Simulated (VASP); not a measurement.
Here is a VASP 6.6.1 calculation.

File INCAR:

```
ALGO     = Normal         # electronic algorithm
EDIFF    = 1E-6           # SCF threshold, eV
ENCUT    = 500            # plane-wave cutoff, eV
GGA      = PE             # functional
GGA_COMPAT= False        
ISIF     = 2              # what is computed and relaxed
ISMEAR   = 0              # smearing method
LASPH    = True           # aspherical terms in the spheres
LCHARG   = True           # write CHGCAR
LELF     = True           # ELF
LREAL    = False          # projectors in reciprocal space
LVHAR    = True         
LWAVE    = False          # write WAVECAR
NBANDS   = 26             # bands
NELM     = 120            # most SCF steps
PREC     = Accurate       # precision mode
SIGMA    = 0.1            # smearing width, eV
```

Contents of KPOINTS:

```
k-points
0
Gamma
  6 6 6
```

File POSCAR:

```
Cd2Ru
1.0
   -1.5657366784      1.5657366784      5.6451470673
    1.5657366784     -1.5657366784      5.6451470673
    1.5657366784      1.5657366784     -5.6451470673
Cd Ru
2 1
Direct
    0.6520548029      0.6520548029      0.0000000000
    0.3479451971      0.3479451971      0.0000000000
    0.0000000000      0.0000000000      0.0000000000
```

Potentials or basis: VASP PAW PBE potentials, release 64 (Cd, Ru_pv).

Launch:

```bash
$ cat potpaw_PBE.64/Cd/POTCAR potpaw_PBE.64/Ru_pv/POTCAR > POTCAR
$ mpirun -np 1 vasp_std > vasp.out
```

(1) Predict the band gap on the k mesh.

(2) Estimate the largest force.

## Answers

(1) zero (bands 19 and 20 overlap by 1.45 eV).

(2) 0.033 eV/Å.

The PBE single point behind this (3 atoms in its input) took 2.1 min of wall time on one MPI rank of Intel Xeon (Emerald Rapids). The host was shared, so the time is rough.
